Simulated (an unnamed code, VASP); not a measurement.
**SnO2 in VASP and in the unnamed code**

Contents of POSCAR:

```
SnO2
1.0
   -0.0675591192      2.4659078511      2.4659078511
    2.4659078511     -0.0675591192      2.4659078511
    2.4659078511      2.4659078511     -0.0675591192
Sn O
1 2
Direct
    0.0000000000      0.0000000000      0.0000000000
    0.2514345919      0.2514345919      0.2514345919
    0.7485654081      0.7485654081      0.7485654081
```

File INCAR.step1:

```
SYSTEM = SnO2
  PREC = Accurate
  ENCUT = 1480
  ISMEAR = 0
  SIGMA = 0.01
  LREAL = .False.
  LASPH = .True.
  NELM = 120
  NBANDS = 20
  GGA = PE
  ALGO = Normal
  EDIFF = 1E-5
  LWAVE = .True.
  LCHARG = .False.
  GGA_COMPAT = .False.
```

Contents of INCAR.step2:

```
SYSTEM = SnO2
  PREC = Accurate
  ENCUT = 1480
  EDIFF = 1E-6
  ISMEAR = 0
  SIGMA = 0.01
  LREAL = .False.
  LASPH = .True.
  NELM = 120
  ALGO = Normal
  ISIF = 2
  LWAVE = .False.
  LCHARG = .False.
  METAGGA = R2SCAN
  LMIXTAU = .True.
  NBANDS = 20
  ISTART = 1
  GGA_COMPAT = .False.
```

File KPOINTS:

```
regular mesh
0
Gamma
  8 8 8
  0 0 0
```

Input for the unnamed code:

```yaml
crystal:
  lattice:
    - [-0.0675591192, 2.4659078511, 2.4659078511]
    - [2.4659078511, -0.0675591192, 2.4659078511]
    - [2.4659078511, 2.4659078511, -0.0675591192]
  atoms:
    - { symbol: Sn, position: [0.0, 0.0, 0.0] }
    - { symbol: O, position: [0.2514345919, 0.2514345919, 0.2514345919] }
    - { symbol: O, position: [0.7485654081, 0.7485654081, 0.7485654081] }
kpoints:
  mp_grid: { grid: [8, 8, 8] }
  band_path:
    path:
      - [0.0, 0.0, 0.0]
      - [0.5, 0.0, 0.5]
      - [0.625, 0.25, 0.625]
      - [0.375, 0.375, 0.75]
      - [0.5, 0.5, 0.5]
      - [0.5, 0.25, 0.75]
    npoints: 1
hamiltonian:
  xc: r2scan
scf:
  occupations: { method: fixed }
  n_extra_bands: 4
output:
  forces: true
  stress: true
  eigenvalues: true
```

Change from the starting cell: shear_111 strain -4.0%.

Alike in both runs: task single point; functional r2SCAN; k mesh 8 × 8 × 8; no spin polarisation.

|  | VASP | unnamed code |
| --- | --- | --- |
| version | VASP 6.6.1 | unnamed code |
| potentials or method | VASP PAW PBE potentials, release 64 (Sn_d, O_h) | plane waves, PAW |
| plane-wave cutoff (eV) | 1480 | 500 |
| occupations | gaussian, width 0.01 eV | fixed |
| valence electrons in the cell | 26 | 26 |

|  | VASP | unnamed code | unnamed code less VASP |
| --- | --- | --- | --- |
| gap on the k mesh at the Fermi level (eV) | 1.33 | 1.30 | -0.028 |
| pressure (GPa) | 11.9 | 10.5 | -1.37 |
| traceless stress, the component that is largest in VASP (GPa) | 0.96 | 0.91 | -0.049 |
| rms of the force components (eV/Å) | 0.008 | 0.000 | -0.0072 |

VASP's potentials were made for PBE, not for r2SCAN. Atom by atom the forces differ by 0.007 eV/Å (rms over components).
